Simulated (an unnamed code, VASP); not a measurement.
**One calculation of Zn, two programs**

```
Zn
1.0
     0.00000    3.37973   -2.57467
    -3.37973    0.00000    2.57467
     3.37973    0.00000    2.57467
Zn
4
Direct
  0.00000 0.00000 0.00000
  0.50000 0.75000 0.25000
  0.00000 0.50000 0.50000
  0.50000 0.25000 0.75000
```

Alike in both runs: functional r2SCAN; k mesh 14 × 14 × 14; occupations gaussian, width 0.1 eV; no spin polarisation.

The unnamed code relaxed the structure, and its values are those at the end. VASP's run is a single point on that final structure, the one shown.

|  | VASP | unnamed code |
| --- | --- | --- |
| version | VASP 6.6.1 | unnamed code |
| potentials or method | VASP PAW PBE potentials, release 64 (Zn) | scalar-relativistic, plane waves, PAW |
| plane-wave cutoff (eV) | 520 | 500 |
| valence electrons in the cell | 48 | 48 |

```csv
,VASP,unnamed code,unnamed code less VASP
gap on the k mesh at the Fermi level (eV),none,none,-
pressure (GPa),0.6,0.0,-0.59
```

VASP's potentials were made for PBE, not for r2SCAN. A gap of «none» marks a metal or a gap that the smearing closes.

Cost of the runs:

|  | unnamed code | VASP |
| --- | --- | --- |
| wall time | 77 s | not given |
| run on | 1 thread | 1 core |
| processor | Intel Xeon 6975P-C (Granite Rapids) | Intel Xeon 6975P-C (Granite Rapids) |
| launch command | `dft run input.yaml --threads 1 --pin off --max-ram 2560MiB --backend cpu --events-out ev --progress --plain --runs-dir out` | `mpirun -np 1 vasp_std > vasp.out` |

Each time is that of a single run on a shared host, so it is rough. The unnamed code's time covers its whole relaxation, of 3 steps. The unnamed code was a development build.
